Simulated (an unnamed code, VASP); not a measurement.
Pd: VASP beside the unnamed code

```
Pd
1.0
     0.00000    1.94650    1.94650
     1.94650    0.00000    1.94650
     1.94650    1.94650    0.00000
Pd
1
Direct
  0.00000 0.00000 0.00000
```

Alike in both runs: task single point; functional r2SCAN; k mesh 12 × 12 × 12; occupations gaussian, width 0.05 eV; no spin polarisation.

|  | VASP | unnamed code |
| --- | --- | --- |
| version | VASP 6.6.1 | unnamed code |
| potentials or method | VASP PAW PBE potentials, release 64 (Pd) | PAW, plane waves, scalar-relativistic |
| plane-wave cutoff (eV) | 550 | 500 |
| valence electrons in the cell | 10 | 18 |

|  | VASP | unnamed code | unnamed code less VASP |
| --- | --- | --- | --- |
| pressure (GPa) | 2.6 | 1.9 | -0.71 |

VASP's potentials were made for PBE, not for r2SCAN. VASP's potentials hold 10 valence electrons a cell and the unnamed code's 18, so a difference there can come from the potentials and not from the codes.

Cost of the runs:

|  | VASP | unnamed code |
| --- | --- | --- |
| wall time | not given | 1.6 s |
| run on | 1 core | 2 threads |
| processor | Intel Xeon (Emerald Rapids) | Arm Neoverse V2 |
| launch command | `mpirun -np 1 vasp_std > vasp.out` | `dft run input.yaml --threads 2 --pin off --max-ram 5120MiB --backend cpu --events-out ev --progress --plain --runs-dir out` |

Each run was timed once on a host shared with other jobs, which can slow it. A run may also have computed things that aren't shown. The unnamed code was a development build.
